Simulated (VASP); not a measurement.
# MnO: single point with PBEsol

MnO:

```
Mn O
1.0
     3.15461    0.00000    0.00000
     0.00000    4.39706    0.00000
     0.00000    0.00000    6.19319
Mn O
4 4
Direct
  0.00000 0.50000 0.63586
  0.50000 0.00000 0.36414
  0.00000 0.50000 0.13586
  0.50000 0.00000 0.86414
  0.50000 0.50000 0.88185
  0.00000 0.00000 0.61807
  0.50000 0.50000 0.38193
  0.00000 0.00000 0.11815
```

| Quantity | Value |
| --- | --- |
| Program | VASP 6.6.1 |
| Task | single point |
| Functional | PBEsol |
| Potentials or basis | VASP PAW PBE potentials, release 64 (Mn_pv, O) |
| Cutoff | 520 eV |
| k mesh | 7 × 5 × 4 |
| Occupations | fermi-dirac, width 0.05 eV |
| Spin | collinear spin, antiferromagnetic start |
| Starting moments | [5.2, -5.2, 5.2, -5.2, 0.0, 0.0, 0.0, 0.0] μB |

```yaml
Pressure: -4.2 GPa
Largest_force: 0.086 eV/Å
Band_gap_on_the_k_mesh: zero (filled and empty bands overlap)
Net_moment: 0.00 μB per cell
Site_moments: Mn +4.32, -4.32 (each value once); O +0.08, -0.08 (each value once) μB
Valence_electrons_inside_the_program's_atomic_spheres: Mn 11.37; O 4.96
```

Forces in eV/Å, atoms in the order of the input:
```
Mn   0.000  0.000 -0.086
Mn   0.000  0.000  0.086
Mn   0.000  0.000 -0.086
Mn   0.000  0.000  0.086
O    0.000  0.000 -0.029
O    0.000  0.000  0.032
O    0.000  0.000 -0.032
O    0.000  0.000  0.029
```

Stress tensor (GPa, compression positive):
```
-5.05  0.00  0.00
 0.00 -4.66  0.00
 0.00  0.00 -2.91
```

Levels at points of the mesh, in eV from the Fermi level:
Spin up:
| k point | band 35 | band 36 | band 37 | band 38 | band 39 | band 40 | band 41 | band 42 |
| --- | --- | --- | --- | --- | --- | --- | --- | --- |
| (0.00, 0.00, 0.00) | -2.42 | -2.18 | -1.79 | -0.28 | -0.07 | 0.13 | 1.22 | 1.35 |
| (0.00, 0.00, 0.50) | -2.10 | -2.09 | -1.03 | -1.02 | 0.69 | 0.69 | 1.32 | 1.32 |
Spin down:
| k point | band 34 | band 35 | band 36 | band 37 | band 38 | band 39 | band 40 | band 41 | band 42 | band 43 |
| --- | --- | --- | --- | --- | --- | --- | --- | --- | --- | --- |
| (0.00, 0.00, 0.00) | -2.52 | -2.42 | -2.18 | -1.79 | -0.28 | -0.07 | 0.13 | 1.22 | 1.35 | 1.39 |
| (0.00, 0.00, 0.50) | -2.47 | -2.10 | -2.09 | -1.03 | -1.02 | 0.69 | 0.69 | 1.32 | 1.32 | 1.37 |

It took 4.8 min on 1 thread of Intel Xeon 8481C, with other jobs on the host, peak memory 0.37 GiB.

Caveat: the cell stands under tension; the PAW data sets were made with another functional, which shifts forces and pressure a little; semilocal functionals often make such compounds metallic where correlation or magnetic order opens a gap, which also shifts bond lengths. With open d or f shells a metallic result of PBEsol can be an artefact of self-interaction; +U or a hybrid may open a gap.
